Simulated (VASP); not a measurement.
Runs of VASP 6.6.1 on CdS. The structure is that of space group Fm-3m (No. 225), or close to it. The cells are those of the table. 

```tsv
cell	gap on the mesh (eV)	pressure (GPa)
a = 3.687 Å, angles 60.0°, 2 atoms	0.20	17.3
a = 3.807 Å, angles 60.0°, 2 atoms	0.25	5.6
a = 3.845 Å, angles 60.0°, 2 atoms	0.25	2.8
a = 3.727 Å, angles 60.0°, 2 atoms	(a)	12.7
a = 3.883 Å, angles 60.0°, 2 atoms	0.25	(b)
```

Alike in all rows: task single point; level PBE; potentials or basis VASP PAW PBE potentials, release 64 (Cd, S); no spin polarisation; k mesh 12 × 12 × 12; cutoff (eV) 500; smearing gaussian 0.03 eV.

Q: Estimate the missing entries.

A: (a) 0.22; (b) 0.5.

Caveats: semilocal functionals underestimate gaps, and a narrow one can read as zero; the cell stands under pressure (at least some runs).

A k mesh can miss the band edges, and the runs leave out spin-orbit coupling on Cd.

Run times: 5 timed runs behind this (PBE single point; inputs of 2 atoms) took 32 to 41 s of wall time each (median 32 s), on one MPI rank of Intel Xeon Platinum 8259CL (Skylake/Cascade Lake). The hosts were shared with other jobs, which can slow a run.
